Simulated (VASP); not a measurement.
# P (R32) in VASP: a series of runs

The runs below take P through single point, with PBE.

Everything below comes from runs of VASP 6.6.1. Logs are shortened: lines on timing, memory, paths and dates and some standing lists are left out, and cuts for length are marked.

**1. The cell of the first run**

It takes space group R32 (No. 155, trigonal). Conventional cell: a = 7.121 Å, b = 7.121 Å, c = 8.482 Å, α = 90.00°, β = 90.00°, γ = 120.00°. P (site symmetry 1) has 3 P at 2.04 to 2.07 Å within 2.7 Å. P (site symmetry 2) has 4 P at 2.04 to 2.06 Å within 2.7 Å.

The cell was generated, and may not be a known phase.

**2. Single point, PBE**

Input file INCAR:

```
ALGO = Normal ; EDIFF = 1E-7
ENCUT = 520 ; GGA = PE
ISIF = 2 ; ISMEAR = 0
LASPH = True ; LCHARG = True
LELF = True ; LREAL = False
LVHAR = True ; LWAVE = False
NBANDS = 32 ; NELM = 100
PREC = Accurate ; SIGMA = 0.1
```

Input file KPOINTS:

```
k-points
0
Gamma
  3 3 3
```

Input file POSCAR:

```
P
1.0
    3.5602980300      2.0555390300      2.8272047100
   -3.5602980300      2.0555390300      2.8272047100
    0.0000000000     -4.1110780500      2.8272047100
P
9
Direct
    0.7512614100      0.8200319800      0.3882386700
    0.3882386700      0.7512614100      0.8200319800
    0.8200319800      0.3882386700      0.7512614100
    0.6117613300      0.1799680200      0.2487385900
    0.1799680200      0.2487385900      0.6117613300
    0.2487385900      0.6117613300      0.1799680200
    0.1460539600      0.8539460400      0.5000000000
    0.5000000000      0.1460539600      0.8539460400
    0.8539460400      0.5000000000      0.1460539600
```

Potentials or basis: VASP PAW PBE potentials, release 64 (P).

The run is started by

```bash
$ cat potpaw_PBE.64/P/POTCAR > POTCAR
$ mpirun -np 1 vasp_std > vasp.out
```

OUTCAR:

```text
EDIFF = 1E-7
   ENCUT = 520
   GGA = PE
   ISIF = 2
   ISMEAR = 0
   LASPH = True
   LREAL = False
   NELM = 100
   PREC = Accurate

 ion  position               nearest neighbor table
   1  0.751  0.820  0.388-   7 2.04   9 2.06   4 2.07   3 2.86   2 2.86   6 2.87   6 2.91
   2  0.388  0.751  0.820-   8 2.04   7 2.06   6 2.07   3 2.86   1 2.86   5 2.87   5 2.91
   3  0.820  0.388  0.751-   9 2.04   8 2.06   5 2.07   2 2.86   1 2.86   4 2.87   4 2.91
   4  0.612  0.180  0.249-   8 2.04   9 2.06   1 2.07   6 2.86   5 2.86   3 2.87   3 2.91
   5  0.180  0.249  0.612-   7 2.04   8 2.06   3 2.07   4 2.86   6 2.86   2 2.87   2 2.91
   6  0.249  0.612  0.180-   9 2.04   7 2.06   2 2.07   4 2.86   5 2.86   1 2.87   1 2.91
   7  0.146  0.854  0.500-   1 2.04   5 2.04   2 2.06   6 2.06   8 2.84   9 2.84
   8  0.500  0.146  0.854-   4 2.04   2 2.04   5 2.06   3 2.06   7 2.84   9 2.84
   9  0.854  0.500  0.146-   3 2.04   6 2.04   1 2.06   4 2.06   7 2.84   8 2.84

  LATTYP: Found a trigonal (rhomboedric) cell.
 ALAT       =     4.9893936744
 COS(alpha) =    -0.0183736636

  Lattice vectors:

 A1 = (   3.5602980300,   2.0555390300,   2.8272047100)
 A2 = (  -3.5602980300,   2.0555390300,   2.8272047100)
 A3 = (   0.0000000000,  -4.1110780500,   2.8272047100)

Analysis of symmetry for initial positions (statically):
=====================================================================
 Subroutine PRICEL returns:
 Original cell was already a primitive cell.

 Routine SETGRP: Setting up the symmetry group for a
 trigonal (rhombohedral) supercell.

 Subroutine GETGRP returns: Found  6 space group operations
 (whereof  6 operations were pure point group operations)
 out of a pool of 12 trial point group operations.

The static configuration has the point symmetry D_3 .

Analysis of symmetry for dynamics (positions and initial velocities):
=====================================================================
 Subroutine PRICEL returns:
 Original cell was already a primitive cell.

 Routine SETGRP: Setting up the symmetry group for a
 trigonal (rhombohedral) supercell.

 Subroutine GETGRP returns: Found  6 space group operations
 (whereof  6 operations were pure point group operations)
 out of a pool of 12 trial point group operations.

The dynamic configuration has the point symmetry D_3 .

 Subroutine INISYM returns: Found  6 space group operations
 (whereof  6 operations are pure point group operations),
 and found     1 'primitive' translations

----------------------------------------------------------------------------------------

                                     Primitive cell

  volume of cell :     124.1425

  direct lattice vectors                    reciprocal lattice vectors
     3.560298030  2.055539030  2.827204710     0.140437681  0.081081733  0.117902086
    -3.560298030  2.055539030  2.827204710    -0.140437681  0.081081733  0.117902086
     0.000000000 -4.111078050  2.827204710     0.000000000 -0.162163466  0.117902086

  length of vectors
     4.989393674  4.989393674  4.989393671     0.200494119  0.200494119  0.200494119

  position of ions in fractional coordinates (direct lattice)
     0.751261410  0.820031980  0.388238670
     0.388238670  0.751261410  0.820031980
     0.820031980  0.388238670  0.751261410
     0.611761330  0.179968020  0.248738590
     0.179968020  0.248738590  0.611761330
     0.248738590  0.611761330  0.179968020
     0.146053960  0.853946040  0.500000000
     0.500000000  0.146053960  0.853946040
     0.853946040  0.500000000  0.146053960

  ion indices of the primitive-cell ions
   primitive index   ion index
                 1           1
                 2           2
                 3           3
                 4           4
                 5           5
                 6           6
                 7           7
                 8           8
                 9           9

----------------------------------------------------------------------------------------

 KPOINTS: k-points

Automatic generation of k-mesh.
 Grid dimensions read from file:
 generate k-points for:    3    3    3

 Generating k-lattice:

  Cartesian coordinates                     Fractional coordinates (reciprocal lattice)
     0.046812560  0.027027244  0.039300695     0.333333333  0.000000000  0.000000000
    -0.046812560  0.027027244  0.039300695     0.000000000  0.333333333  0.000000000
     0.000000000 -0.054054489  0.039300695     0.000000000  0.000000000  0.333333333

  Length of vectors
     0.066831373  0.066831373  0.066831373

  Shift w.r.t. Gamma in fractional coordinates (k-lattice)
     0.000000000  0.000000000  0.000000000

 Subroutine IBZKPT returns following result:
 ===========================================

 Found      6 irreducible k-points:

 Following reciprocal coordinates:
            Coordinates               Weight
  0.000000  0.000000  0.000000      1.000000
  0.333333  0.000000 -0.000000      6.000000
  0.333333  0.333333 -0.000000      6.000000
 -0.333333  0.333333  0.000000      6.000000
  0.333333  0.333333  0.333333      2.000000
 -0.333333  0.333333  0.333333      6.000000
   k-points           NKPTS =      6   k-points in BZ     NKDIM =      6   number of bands    NBANDS=     32
   number of dos      NEDOS =    301   number of ions     NIONS =      9
   total plane-waves  NPLWV =  64000
   dimension x,y,z NGX =    40 NGY =   40 NGZ =   40
   dimension x,y,z NGXF=    80 NGYF=   80 NGZF=   80
   ions per type =               9
   NGX,Y,Z   is equivalent  to a cutoff of  13.33, 13.33, 13.33 a.u.
   NGXF,Y,Z  is equivalent  to a cutoff of  26.66, 26.66, 26.66 a.u.
 SYSTEM =  unknown system
   PREC   = accura    normal or accurate (medium, high low for compatibility)
   ISTART =      0    job   : 0-new  1-cont  2-samecut
   ICHARG =      2    charge: 1-file 2-atom 10-const
   ISPIN  =      1    spin polarized calculation?
   LNONCOLLINEAR =      F non collinear calculations
   LSORBIT =      F    spin-orbit coupling
   LASPH  =      T    aspherical Exc in radial PAW
   ENCUT  =  520.0 eV  38.22 Ry    6.18 a.u.   9.28  9.28  9.28*2*pi/ulx,y,z
   NELM   =    100;   NELMIN=  2; NELMDL= -5     # of ELM steps
   EDIFF  = 0.1E-06   stopping-criterion for ELM
   LREAL  =      F    real-space projection
   EDIFFG = 0.1E-05   stopping-criterion for IOM
   NSW    =      0    number of steps for IOM
   IBRION =     -1    ionic relax: 0-MD 1-quasi-New 2-CG
   NFREE  =      0    steps in history (QN), initial steepest desc. (CG)
   ISIF   =      2    stress and relaxation
   ISYM   =      2    0-nonsym 1-usesym 2-fastsym
   POTIM  = 0.5000    time-step for ionic-motion
   TEBEG  =    0.0;   TEEND  =   0.0 temperature during run
   PSTRESS=    0.0 pullay stress
   NELECT =      45.0000    total number of electrons
   NUPDOWN=      -1.0000    fix difference up-down
   EMIN   =  10.00;   EMAX   =-10.00  energy-range for DOS
   EFERMI =   0.00;   METHOD = LEGACY
   ISMEAR =     0;   SIGMA  =   0.10  broadening in eV -4-tet -1-fermi 0-gaus
   EFERMI_NEDOS =   21; number of points for ismear=-14 and -15
   IALGO  =     38    algorithm
   IMIX   =      4    mixing-type and parameters
     AMIX     =   0.40;   BMIX     =  1.00
     AMIX_MAG =   1.60;   BMIX_MAG =  1.00
  volume/ion in A,a.u.               =      13.79        93.08
  Fermi-wavevector in a.u.,A,eV,Ry     =   1.167272  2.205825 18.538270  1.362524
  Thomas-Fermi vector in A             =   2.303774
   LORBIT       =      0    0 simple, 1 ext, 2 COOP (PROOUT), +10 PAW based schemes
   GGA     = PE    functional components
   LHFCALC =     F    Hartree Fock is set to
   AEXX    =    0.0000 exact exchange contribution
   IVDW    =     0    specifies the selected vdW correction
   LEPSILON=     F    determine dielectric tensor
   LRPA    =     F    only Hartree local field effects (RPA)
 non-spin polarized calculation
 Gauss-broadening in eV      SIGMA  =   0.10
  energy-cutoff  :      520.00
  volume of cell :      124.14
 maximum number of plane-waves:      3351
 NGX is ok and might be reduce to    40

 number of electron      44.9999997 magnetization

 Free energy of the ion-electron system (eV)
  ---------------------------------------------------
  ext. energy  EPLUGINS =         0.00000000
  ---------------------------------------------------
  free energy    TOTEN  =       -39.77984384 eV

  energy without entropy =      -39.75752473  energy(sigma->0) =      -39.76868428

 E-fermi :  10.5348     XC(G=0): -11.2604

 val. band max:       10.4964141241   @ k =  -0.3333   0.3333   0.3333
 cond. band min:      10.6249245133   @ k =   0.0000   0.0000   0.0000
 fundamental gap:      0.1285103892
 Fermi energy:        10.5348173016

 k-point     1 :       0.0000    0.0000    0.0000
  band No.  band energies     occupation
      1      -7.9647      2.00000
      2      -4.4780      2.00000
      3      -4.4780      2.00000
      4      -2.7160      2.00000
      5      -2.7160      2.00000
      6      -0.4171      2.00000
[... 24 lines left out ...]
     31      15.7310      0.00000
     32      15.7310      0.00000

 k-point     2 :       0.3333    0.0000   -0.0000
  band No.  band energies     occupation
      1      -7.4434      2.00000
      2      -6.0213      2.00000
      3      -3.4948      2.00000
      4      -2.9450      2.00000
      5      -1.9642      2.00000
      6      -1.2458      2.00000
[... 24 lines left out ...]
     31      15.1716      0.00000
     32      15.3827      0.00000

 k-point     3 :       0.3333    0.3333   -0.0000
  band No.  band energies     occupation
      1      -6.8226      2.00000
      2      -6.3232      2.00000
      3      -4.1954      2.00000
      4      -3.4681      2.00000
      5      -1.7181      2.00000
      6      -1.2941      2.00000
[... 24 lines left out ...]
     31      14.7553      0.00000
     32      15.0712      0.00000

 k-point     4 :      -0.3333    0.3333    0.0000
  band No.  band energies     occupation
      1      -7.0980      2.00000
      2      -5.3169      2.00000
      3      -5.2195      2.00000
      4      -3.3407      2.00000
      5      -2.0343      2.00000
      6      -0.7640      2.00000
[... 24 lines left out ...]
     31      14.6987      0.00000
     32      15.4953      0.00000

 k-point     5 :       0.3333    0.3333    0.3333
  band No.  band energies     occupation
      1      -6.3061      2.00000
      2      -6.1126      2.00000
      3      -4.8443      2.00000
      4      -3.6593      2.00000
      5      -2.5075      2.00000
      6      -1.9173      2.00000
[... 24 lines left out ...]
     31      13.7433      0.00000
     32      14.8164      0.00000

 k-point     6 :      -0.3333    0.3333    0.3333
  band No.  band energies     occupation
      1      -6.6491      2.00000
      2      -5.7381      2.00000
      3      -4.5178      2.00000
      4      -3.5176      2.00000
      5      -3.0459      2.00000
      6      -2.2102      2.00000
[... 24 lines left out ...]
     31      14.1021      0.00000
     32      14.7892      0.00000

------------------------ aborting loop because EDIFF is reached ----------------------------------------

  FORCE on cell =-STRESS in cart. coord.  units (eV):
  Direction    XX          YY          ZZ          XY          YZ          ZX
  --------------------------------------------------------------------------------------
  -------------------------------------------------------------------------------------
  Total       32.6446081     32.6446081     36.5639137      0.0000000      0.0000000     -0.0000000
  in kB      421.3096968    421.3096971    471.8920612      0.0000000      0.0000006     -0.0000000
  external PRESSURE =     438.1704850 kB  Pullay stress =       0.0000000 kB

 VOLUME and BASIS-vectors are now :
 -----------------------------------------------------------------------------
  energy-cutoff  :      520.00
  volume of cell :      124.14
      direct lattice vectors                 reciprocal lattice vectors
     3.560298030  2.055539030  2.827204710     0.140437681  0.081081733  0.117902086
    -3.560298030  2.055539030  2.827204710    -0.140437681  0.081081733  0.117902086
     0.000000000 -4.111078050  2.827204710     0.000000000 -0.162163466  0.117902086

 POSITION                                       TOTAL-FORCE (eV/Angst)
 -----------------------------------------------------------------------------------
     -0.24484      1.63378      5.54000        -1.541214     -2.596770     -0.871313
     -1.29247     -1.02893      5.54000         3.019475     -0.036345     -0.871313
      1.53731     -0.60485      5.54000        -1.478262      2.633115     -0.871313
      1.53731      0.60485      2.94162        -1.478262     -2.633115      0.871313
     -0.24484     -1.63378      2.94162        -1.541214      2.596770      0.871313
     -1.29247      1.02893      2.94162         3.019475      0.036345      0.871313
     -2.52031      0.00000      4.24081         0.021300     -0.000000      0.000000
      1.26015     -2.18265      4.24081        -0.010650      0.018446      0.000000
      1.26015      2.18265      4.24081        -0.010650     -0.018446      0.000000
 -----------------------------------------------------------------------------------
    total drift:                                0.000000     -0.000000      0.000000

  FREE ENERGIE OF THE ION-ELECTRON SYSTEM (eV)
  ---------------------------------------------------
  free  energy   TOTEN  =       -39.7798438360 eV

  energy  without entropy=      -39.7575247302  energy(sigma->0) =      -39.76868428
```

Wall time 16 s (1 thread of AMD EPYC 9R45 (Zen 5), shared host); peak memory 0.19 GiB.

Results:

```yaml
Free_energy: -39.7798 eV
Pressure: 43.8 GPa
Largest_force: 3.143 eV/Å
Band_gap_on_the_k_mesh: zero (an odd number of electrons rules out a gap without spin polarisation)
```

Forces on the atoms (eV/Å):
```
P   -1.541 -2.597 -0.871
P    3.019 -0.036 -0.871
P   -1.478  2.633 -0.871
P   -1.478 -2.633  0.871
P   -1.541  2.597  0.871
P    3.019  0.036  0.871
P    0.021  0.000  0.000
P   -0.011  0.018  0.000
P   -0.011 -0.018  0.000
```

Caveat: the k points lie up to 0.42 Å⁻¹ apart, too coarse for converged energies and pressures of a metal; an odd number of electrons without spin polarisation forces a metal; a magnetic or distorted state may lie lower.

**3. Single point, PBE**

This run uses another cell than the first one, of 18.33 Å³/atom.

Input file INCAR:

```
ALGO     = Normal         # electronic algorithm
EDIFF    = 1E-7           # SCF threshold, eV
ENCUT    = 520            # plane-wave cutoff, eV
GGA      = PE             # functional
ISIF     = 2              # what is computed and relaxed
ISMEAR   = 0              # smearing method
LASPH    = T              # aspherical terms in the spheres
LCHARG   = T              # write CHGCAR
LELF     = T              # ELF
LREAL    = F              # projectors in reciprocal space
LVHAR    = T            
LWAVE    = F              # write WAVECAR
NBANDS   = 32             # bands
NELM     = 60             # most SCF steps
PREC     = Accurate       # precision mode
SIGMA    = 0.1            # smearing width, eV
```

KPOINTS is that of step 2.

Input file POSCAR:

```
P
1.0
    3.9710738724      2.2927005710      3.0202319927
   -3.9710738724      2.2927005710      3.0202319927
    0.0000000000     -4.5854011367      3.0202319968
P
9
Direct
    0.7304444720      0.8067234457      0.3839957093
    0.3839957093      0.7304444720      0.8067234457
    0.8067234457      0.3839957093      0.7304444720
    0.6160042907      0.1932765543      0.2695555280
    0.1932765543      0.2695555280      0.6160042907
    0.2695555280      0.6160042907      0.1932765543
    0.1291334995      0.8708665005      0.5000000000
    0.5000000000      0.1291334995      0.8708665005
    0.8708665005      0.5000000000      0.1291334995
```

Potentials or basis: VASP PAW PBE potentials, release 64 (P).

The run is started by

```bash
$ cat potpaw_PBE.64/P/POTCAR > POTCAR
$ mpirun -np 1 vasp_std > vasp.out
```

It took 20 s on 1 thread of AMD EPYC 9R45 (Zen 5), shared host; peak memory 0.21 GiB.

The run converged. Its results:

| Quantity | Value |
| --- | --- |
| Free energy | -44.7756 eV |
| Pressure | -0.2 GPa |
| Largest force | 0.048 eV/Å |
| Band gap on the k mesh | zero (an odd number of electrons rules out a gap without spin polarisation) |

Forces on the atoms (eV/Å):
```
P    0.008  0.040  0.026
P   -0.039 -0.013  0.026
P    0.031 -0.027  0.026
P    0.031  0.027 -0.026
P    0.008 -0.040 -0.026
P   -0.039  0.013 -0.026
P   -0.007  0.000  0.000
P    0.004 -0.006  0.000
P    0.004  0.006  0.000
```

Stress tensor (GPa, compression positive):
```
-0.16  0.00  0.00
 0.00 -0.16  0.00
 0.00  0.00 -0.25
```

Levels at points of the mesh, in eV from the Fermi level:
| k point | band 18 | band 19 | band 20 | band 21 | band 22 | band 23 | band 24 | band 25 | band 26 | band 27 |
| --- | --- | --- | --- | --- | --- | --- | --- | --- | --- | --- |
| (0.00, 0.00, 0.00) | -2.85 | -1.81 | -1.38 | -1.38 | -0.56 | 0.29 | 0.29 | 0.29 | 1.47 | 2.87 |

Caveat: the k points lie up to 0.38 Å⁻¹ apart, too coarse for converged energies and pressures of a metal; an odd number of electrons without spin polarisation forces a metal; a magnetic or distorted state may lie lower.

The gap in the log of VASP goes by the Fermi energy; the results here count the filled bands.